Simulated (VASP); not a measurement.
# HPbNO4 (P1) in VASP: notebook

Runs on HPbNO4. Level: PBE. Tasks: single point.

Everything below comes from runs of VASP 6.6.1. Logs are shortened: lines on timing, memory, paths and dates and some standing lists are left out, and cuts for length are marked.

## Step 1: The cell of the first run

The typed cell holds 7 atoms: a = 4.204 Å, b = 4.339 Å, c = 6.729 Å, α = 71.95°, β = 72.29°, γ = 62.23°.

## Step 2: Single point, PBE (atoms moved at random)

File INCAR:

```
SYSTEM = HPbNO4
  ALGO = Normal
  EDIFF = 1E-7
  ENCUT = 520
  GGA = PE
  ISIF = 2
  ISMEAR = -1
  LASPH = .True.
  LCHARG = .True.
  LELF = .True.
  LREAL = .False.
  LVHAR = .True.
  LWAVE = .False.
  NBANDS = 31
  NELM = 100
  PREC = Accurate
  SIGMA = 0.05
```

File KPOINTS:

```
k-points
0
Gamma
  7 7 5
  0 0 0
```

File POSCAR:

```
HPbNO4
1.0
    4.2040700000      0.0000000000      0.0000000000
    2.0217200000      3.8395200000      0.0000000000
    2.0468600000      1.2790000000      6.2813200000
H Pb N O
1 1 1 4
Direct
    0.8807120000      0.6704580000      0.6325620000
    0.1433690000      0.9172070000      0.8870290000
    0.2650100000      0.2942250000      0.3020200000
    0.8391700000      0.6434940000      0.7809810000
    0.3814060000      0.2097700000      0.1125790000
    0.3091840000      0.0468190000      0.4581250000
    0.0672140000      0.6027110000      0.3205840000
```

Potentials or basis: VASP PAW PBE potentials, release 64 (H, Pb_d, N, O).

Run with:

```
$ cat potpaw_PBE.64/H/POTCAR potpaw_PBE.64/Pb_d/POTCAR potpaw_PBE.64/N/POTCAR potpaw_PBE.64/O/POTCAR > POTCAR
$ mpirun -np 1 vasp_std > vasp.out
```

OUTCAR:

```text
SYSTEM = HPbNO4
   EDIFF = 1E-7
   ENCUT = 520
   GGA = PE
   ISIF = 2
   ISMEAR = -1
   LASPH = .True.
   LREAL = .False.
   NELM = 100
   PREC = Accurate

 ion  position               nearest neighbor table
   1  0.881  0.670  0.633-   4 0.94
   2  0.143  0.917  0.887-   4 2.46   4 2.55   6 2.70   4 2.74   7 2.80   5 2.81   5 2.87   5 2.94

   3  0.265  0.294  0.302-   7 1.23   6 1.23   5 1.32
   4  0.839  0.643  0.781-   1 0.94   2 2.46   2 2.55   2 2.74
   5  0.381  0.210  0.113-   3 1.32   2 2.81   2 2.87   2 2.94
   6  0.309  0.047  0.458-   3 1.23   2 2.70
   7  0.067  0.603  0.321-   3 1.23   2 2.80

  LATTYP: Found a triclinic cell.
 ALAT       =     6.7290755533
 B/A-ratio  =     1.0080441743
 C/A-ratio  =     0.6247618959
 COS(alpha) =     0.0037062124
 COS(beta)  =     0.3041814561
 COS(gamma) =     0.7937730465

  Lattice vectors:

 A1 = (   2.0468600000,   1.2790000000,   6.2813200000)
 A2 = (   0.0251400000,  -2.5605200000,   6.2813200000)
 A3 = (   4.2040700000,   0.0000000000,   0.0000000000)

Analysis of symmetry for initial positions (statically):
=====================================================================
 Subroutine PRICEL returns:
 Original cell was already a primitive cell.

 Routine SETGRP: Setting up the symmetry group for a
 triclinic supercell.

 Subroutine GETGRP returns: Found  1 space group operations
 (whereof  1 operations were pure point group operations)
 out of a pool of  2 trial point group operations.

The static configuration has the point symmetry C_1 .

Analysis of symmetry for dynamics (positions and initial velocities):
=====================================================================
 Subroutine PRICEL returns:
 Original cell was already a primitive cell.

 Routine SETGRP: Setting up the symmetry group for a
 triclinic supercell.

 Subroutine GETGRP returns: Found  1 space group operations
 (whereof  1 operations were pure point group operations)
 out of a pool of  2 trial point group operations.

The dynamic configuration has the point symmetry C_1 .

 Subroutine INISYM returns: Found  1 space group operations
 (whereof  1 operations are pure point group operations),
 and found     1 'primitive' translations

----------------------------------------------------------------------------------------

                                     Primitive cell

  volume of cell :     101.3906

  direct lattice vectors                    reciprocal lattice vectors
     4.204070000  0.000000000  0.000000000     0.237864736 -0.125248962 -0.052008557
     2.021720000  3.839520000  0.000000000     0.000000000  0.260449223 -0.053032572
     2.046860000  1.279000000  6.281320000     0.000000000  0.000000000  0.159202206

  length of vectors
     4.204070000  4.339270168  6.729075553     0.273809834  0.265793626  0.159202206

  position of ions in fractional coordinates (direct lattice)
     0.880712000  0.670458000  0.632562000
     0.143369000  0.917207000  0.887029000
     0.265010000  0.294225000  0.302020000
     0.839170000  0.643494000  0.780981000
     0.381406000  0.209770000  0.112579000
     0.309184000  0.046819000  0.458125000
     0.067214000  0.602711000  0.320584000

  ion indices of the primitive-cell ions
   primitive index   ion index
                 1           1
                 2           2
                 3           3
                 4           4
                 5           5
                 6           6
                 7           7

----------------------------------------------------------------------------------------

 KPOINTS: k-points

Automatic generation of k-mesh.
 Grid dimensions read from file:
 generate k-points for:    7    7    5

 Generating k-lattice:

  Cartesian coordinates                     Fractional coordinates (reciprocal lattice)
     0.033980677 -0.017892709 -0.007429794     0.142857143  0.000000000  0.000000000
     0.000000000  0.037207032 -0.007576082     0.000000000  0.142857143  0.000000000
     0.000000000  0.000000000  0.031840441     0.000000000  0.000000000  0.200000000

  Length of vectors
     0.039115691  0.037970518  0.031840441

  Shift w.r.t. Gamma in fractional coordinates (k-lattice)
     0.000000000  0.000000000  0.000000000

 Subroutine IBZKPT returns following result:
 ===========================================

 Found    123 irreducible k-points:

 Following reciprocal coordinates:
            Coordinates               Weight
  0.000000  0.000000  0.000000      1.000000
  0.142857 -0.000000 -0.000000      2.000000
  0.285714  0.000000  0.000000      2.000000
  0.428571 -0.000000  0.000000      2.000000
  0.000000  0.142857  0.000000      2.000000
  0.142857  0.142857 -0.000000      2.000000
[... 16 lines left out ...]
 -0.428571  0.428571  0.000000      2.000000
 -0.285714  0.428571  0.000000      2.000000
 [... further k-points ...]
   k-points           NKPTS =    123   k-points in BZ     NKDIM =    123   number of bands    NBANDS=     31
   number of dos      NEDOS =    301   number of ions     NIONS =      7
   total plane-waves  NPLWV =  51200
   dimension x,y,z NGX =    32 NGY =   32 NGZ =   50
   dimension x,y,z NGXF=    64 NGYF=   64 NGZF=  100
   ions per type =               1   1   1   4
   NGX,Y,Z   is equivalent  to a cutoff of  12.65, 12.26, 12.35 a.u.
   NGXF,Y,Z  is equivalent  to a cutoff of  25.31, 24.52, 24.71 a.u.
 SYSTEM =  HPbNO4
   PREC   = accura    normal or accurate (medium, high low for compatibility)
   ISTART =      0    job   : 0-new  1-cont  2-samecut
   ICHARG =      2    charge: 1-file 2-atom 10-const
   ISPIN  =      1    spin polarized calculation?
   LNONCOLLINEAR =      F non collinear calculations
   LSORBIT =      F    spin-orbit coupling
   LASPH  =      T    aspherical Exc in radial PAW
   ENCUT  =  520.0 eV  38.22 Ry    6.18 a.u.   7.82  8.07 12.51*2*pi/ulx,y,z
   NELM   =    100;   NELMIN=  2; NELMDL= -5     # of ELM steps
   EDIFF  = 0.1E-06   stopping-criterion for ELM
   LREAL  =      F    real-space projection
   EDIFFG = 0.1E-05   stopping-criterion for IOM
   NSW    =      0    number of steps for IOM
   IBRION =     -1    ionic relax: 0-MD 1-quasi-New 2-CG
   NFREE  =      0    steps in history (QN), initial steepest desc. (CG)
   ISIF   =      2    stress and relaxation
   ISYM   =      2    0-nonsym 1-usesym 2-fastsym
   POTIM  = 0.5000    time-step for ionic-motion
   TEBEG  =    0.0;   TEEND  =   0.0 temperature during run
   PSTRESS=    0.0 pullay stress
   NELECT =      44.0000    total number of electrons
   NUPDOWN=      -1.0000    fix difference up-down
   EMIN   =  10.00;   EMAX   =-10.00  energy-range for DOS
   EFERMI =   0.00;   METHOD = LEGACY
   ISMEAR =    -1;   SIGMA  =   0.05  broadening in eV -4-tet -1-fermi 0-gaus
   EFERMI_NEDOS =   21; number of points for ismear=-14 and -15
   IALGO  =     38    algorithm
   IMIX   =      4    mixing-type and parameters
     AMIX     =   0.40;   BMIX     =  1.00
     AMIX_MAG =   1.60;   BMIX_MAG =  1.00
  volume/ion in A,a.u.               =      14.48        97.75
  Fermi-wavevector in a.u.,A,eV,Ry     =   1.239443  2.342207 20.901518  1.536218
  Thomas-Fermi vector in A             =   2.373926
   LORBIT       =      0    0 simple, 1 ext, 2 COOP (PROOUT), +10 PAW based schemes
   GGA     = PE    functional components
   LHFCALC =     F    Hartree Fock is set to
   AEXX    =    0.0000 exact exchange contribution
   IVDW    =     0    specifies the selected vdW correction
   LEPSILON=     F    determine dielectric tensor
   LRPA    =     F    only Hartree local field effects (RPA)
 non-spin polarized calculation
  energy-cutoff  :      520.00
  volume of cell :      101.39
 maximum number of plane-waves:      2747
   NGX = 15   NGY = 17   NGZ = 25

 number of electron      44.0000003 magnetization

 Free energy of the ion-electron system (eV)
  ---------------------------------------------------
  ext. energy  EPLUGINS =         0.00000000
  ---------------------------------------------------
  free energy    TOTEN  =       -40.21891166 eV

  energy without entropy =      -40.21891166  energy(sigma->0) =      -40.21891166

 E-fermi :   1.9699     XC(G=0):  -8.6051

 val. band max:        0.8786228812   @ k =  -0.2857   0.2857   0.4000
 cond. band min:       3.6569476695   @ k =  -0.2857   0.4286   0.4000
 fundamental gap:      2.7783247883
 Fermi energy:         1.9699093320

 k-point     1 :       0.0000    0.0000    0.0000
  band No.  band energies     occupation
      1     -25.3194      2.00000
      2     -20.0331      2.00000
      3     -19.0146      2.00000
      4     -16.9936      2.00000
      5     -14.4323      2.00000
      6     -14.4207      2.00000
[... 23 lines left out ...]
     30      12.7555      0.00000
     31      13.0217      0.00000

 k-point     2 :       0.1429   -0.0000   -0.0000
  band No.  band energies     occupation
      1     -25.3142      2.00000
      2     -20.0447      2.00000
      3     -19.0138      2.00000
      4     -16.9900      2.00000
      5     -14.4398      2.00000
      6     -14.4251      2.00000
[... 23 lines left out ...]
     30      12.1369      0.00000
     31      12.8083      0.00000

 k-point     3 :       0.2857    0.0000    0.0000
  band No.  band energies     occupation
      1     -25.3027      2.00000
      2     -20.0709      2.00000
      3     -19.0116      2.00000
      4     -16.9832      2.00000
      5     -14.4454      2.00000
      6     -14.4254      2.00000
[... 703 lines left out ...]
     30      11.8843      0.00000
     31      12.5241      0.00000

 k-point    24 :      -0.2857    0.4286    0.0000
  band No.  band energies     occupation
      1     -25.2826      2.00000
      2     -20.1236      2.00000
      3     -19.0128      2.00000
      4     -16.9776      2.00000
      5     -14.4370      2.00000
      6     -14.4257      2.00000
[... 23 lines left out ...]
     30      11.3352      0.00000
     31      12.2966      0.00000

 [... further k-points ...]

------------------------ aborting loop because EDIFF is reached ----------------------------------------

  FORCE on cell =-STRESS in cart. coord.  units (eV):
  Direction    XX          YY          ZZ          XY          YZ          ZX
  --------------------------------------------------------------------------------------
  -------------------------------------------------------------------------------------
  Total       -0.3824289      2.5461424      3.2194598     -0.4152635     -1.3563095      0.1776193
  in kB       -6.0431521     40.2342105     50.8739902     -6.5620044    -21.4324382      2.8067444
  external PRESSURE =      28.3550162 kB  Pullay stress =       0.0000000 kB

 VOLUME and BASIS-vectors are now :
 -----------------------------------------------------------------------------
  energy-cutoff  :      520.00
  volume of cell :      101.39
      direct lattice vectors                 reciprocal lattice vectors
     4.204070000  0.000000000  0.000000000     0.237864736 -0.125248962 -0.052008557
     2.021720000  3.839520000  0.000000000     0.000000000  0.260449223 -0.053032572
     2.046860000  1.279000000  6.281320000     0.000000000  0.000000000  0.159202206

 POSITION                                       TOTAL-FORCE (eV/Angst)
 -----------------------------------------------------------------------------------
      6.35282      3.38328      3.97332        -0.050857     -0.149034     -2.337347
      4.27269      4.65614      5.57171         0.006913      0.026570     -0.056616
      2.32715      1.51597      1.89708        -1.674755     -1.941191     -1.161416
      6.42745      3.46958      4.90559         0.005320      0.195723      2.396756
      2.25799      0.94940      0.70714         0.675546      0.723661      0.208038
      2.33220      0.76570      2.87763         0.661707     -0.956751      1.229955
      2.15728      2.72415      2.01369         0.376127      2.101021     -0.279370
 -----------------------------------------------------------------------------------
    total drift:                               -0.000042     -0.000074      0.000453

  FREE ENERGIE OF THE ION-ELECTRON SYSTEM (eV)
  ---------------------------------------------------
  free  energy   TOTEN  =       -40.2189116634 eV

  energy  without entropy=      -40.2189116633  energy(sigma->0) =      -40.21891166
```

Run time: 3 min. Hardware: 1 thread of Intel Xeon 6975P-C (Granite Rapids), shared host; peak memory 0.47 GiB.

Results:

- Free energy: -40.2189 eV
- Pressure: 2.8 GPa
- Largest force: 2.815 eV/Å
- Band gap on the k mesh: 2.78 eV (least direct gap 2.80 eV)

Forces in eV/Å, atoms in the order of the input:
```
H   -0.051 -0.149 -2.337
Pb   0.007  0.027 -0.057
N   -1.675 -1.941 -1.161
O    0.005  0.196  2.397
O    0.676  0.724  0.208
O    0.662 -0.957  1.230
O    0.376  2.101 -0.279
```

Levels at points of the mesh, in eV from the valence-band top:
```tsv
k point	band 18	band 19	band 20	band 21	band 22	band 23	band 24	band 25	band 26	band 27
(0.00, 0.00, 0.00)	-2.02	-1.91	-1.51	-1.29	-0.70	3.44	4.33	5.47	6.29	6.47
```

Caveat: the cell differs from its parent crystal (atoms moved at random); the standard files for N, O and F lose accuracy on very short bonds; the stress differs along the axes, from -1 to 5 GPa; spin-orbit coupling is left out, which moves the levels of the heavy elements; forces of over 1 eV/Å act on the atoms, so gaps and moduli don't describe the material at rest. A k mesh can miss the band edges.

## Step 3: Single point, PBE

File INCAR:

```
ALGO = Normal
EDIFF = 1E-6
ENCUT = 520
GGA = PE
GGA_COMPAT = F
ISIF = 2
ISMEAR = -1
LASPH = T
LCHARG = F
LREAL = F
LWAVE = F
NBANDS = 31
NELM = 120
PREC = Accurate
SIGMA = 0.05
```

File KPOINTS:

```
k-points
0
Gamma
  3 3 2
```

File POSCAR:

```
HPbNO4
1.0
    4.2040700000      0.0000000000      0.0000000000
    2.0217200000      3.8395200000      0.0000000000
    2.0468600000      1.2790000000      6.2813200000
H Pb N O
1 1 1 4
Direct
    0.8813554813      0.6513516602      0.6364036540
    0.1477795757      0.9270704089      0.8829004095
    0.2507577501      0.2923760907      0.3009391338
    0.8127395932      0.6702127751      0.7857690740
    0.3770421366      0.2301049524      0.1156242637
    0.3114136743      0.0343600222      0.4533870269
    0.0653819237      0.6017709919      0.3316960448
```

Potentials or basis: VASP PAW PBE potentials, release 64 (H, Pb_d, N, O).

Run with:

```
$ cat potpaw_PBE.64/H/POTCAR potpaw_PBE.64/Pb_d/POTCAR potpaw_PBE.64/N/POTCAR potpaw_PBE.64/O/POTCAR > POTCAR
$ mpirun -np 1 vasp_std > vasp.out
```

It took 48 s on 1 thread of Intel Xeon 8481C, shared host; peak memory 0.23 GiB.

It converged, with:

- Free energy: -40.3354 eV
- Pressure: 2.7 GPa
- Largest force: 1.715 eV/Å
- Band gap on the k mesh: 3.10 eV

Forces in eV/Å, atoms in the order of the input:
```
H    0.093  0.170 -0.580
Pb  -0.092  0.039 -0.012
N   -0.155 -0.333  0.979
O    0.019 -0.197  0.483
O    0.059 -0.134 -1.709
O    0.082 -0.671  1.111
O   -0.006  1.127 -0.272
```

Stress tensor (GPa, compression positive):
```
 0.17 -0.40 -0.18
-0.40  3.41 -0.55
-0.18 -0.55  4.43
```

Levels at points of the mesh, in eV from the valence-band top:
| k point | band 20 | band 21 | band 22 | band 23 | band 24 | band 25 |
| --- | --- | --- | --- | --- | --- | --- |
| (0.00, 0.00, 0.00) | -1.64 | -1.23 | -0.51 | 3.86 | 4.32 | 5.36 |
| (0.00, 0.00, 0.50) | -1.46 | -1.25 | -0.67 | 3.74 | 3.82 | 5.35 |

Caveat: the k points lie up to 0.57 Å⁻¹ apart; the standard files for N, O and F lose accuracy on very short bonds; spin-orbit coupling is left out, which moves the levels of the heavy elements; forces of over 1 eV/Å act on the atoms, so gaps and moduli don't describe the material at rest.
